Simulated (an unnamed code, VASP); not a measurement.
**SiGe in VASP and in the unnamed code**

```
CELL_PARAMETERS angstrom
4.12172 0.00000 0.00000
-2.06086 3.56952 0.00000
0.00000 0.00000 5.79100
ATOMIC_POSITIONS crystal
Si 0.66667 0.33333 0.87447
Si 0.33333 0.66667 0.37447
Ge 0.66667 0.33333 0.50053
Ge 0.33333 0.66667 0.00053
```

Alike in both runs: task single point; functional r2SCAN; k mesh 12 × 12 × 6; occupations gaussian, width 0.05 eV; no spin polarisation.

|  | VASP | unnamed code |
| --- | --- | --- |
| version | VASP 6.6.1 | unnamed code |
| potentials or method | VASP PAW PBE potentials, release 64 (Si, Ge_d) | scalar-relativistic, plane waves, PAW |
| plane-wave cutoff (eV) | 520 | 500 |
| valence electrons in the cell | 36 | 36 |

|  | VASP | unnamed code | unnamed code less VASP |
| --- | --- | --- | --- |
| gap on the k mesh at the Fermi level (eV) | none | none | - |
| pressure (GPa) | 4.3 | 4.4 | +0.06 |
| traceless stress, the component that is largest in VASP (GPa) | 28.75 | 28.79 | +0.037 |
| rms of the force components (eV/Å) | 1.532 | 1.536 | +0.0034 |

VASP's potentials were made for PBE, not for r2SCAN. Atom by atom the forces differ by 0.003 eV/Å (rms over components). A gap of «none» marks a metal or a gap that the smearing closes. The functional is the same, so the differences come from potentials, cutoffs and numerics.

How long it took:

- unnamed code: 46 s of wall time on 1 thread of an Intel Xeon at 2.5 GHz (Skylake/Cascade Lake), started by `dft run input.yaml --threads 1 --pin off --max-ram 2560MiB --backend cpu --events-out ev --progress --plain --runs-dir out`.

Each run was timed once on a host shared with other jobs, which can slow it. A run may also have computed things that aren't shown. The unnamed code was a development build. These times show the scale of the cost.
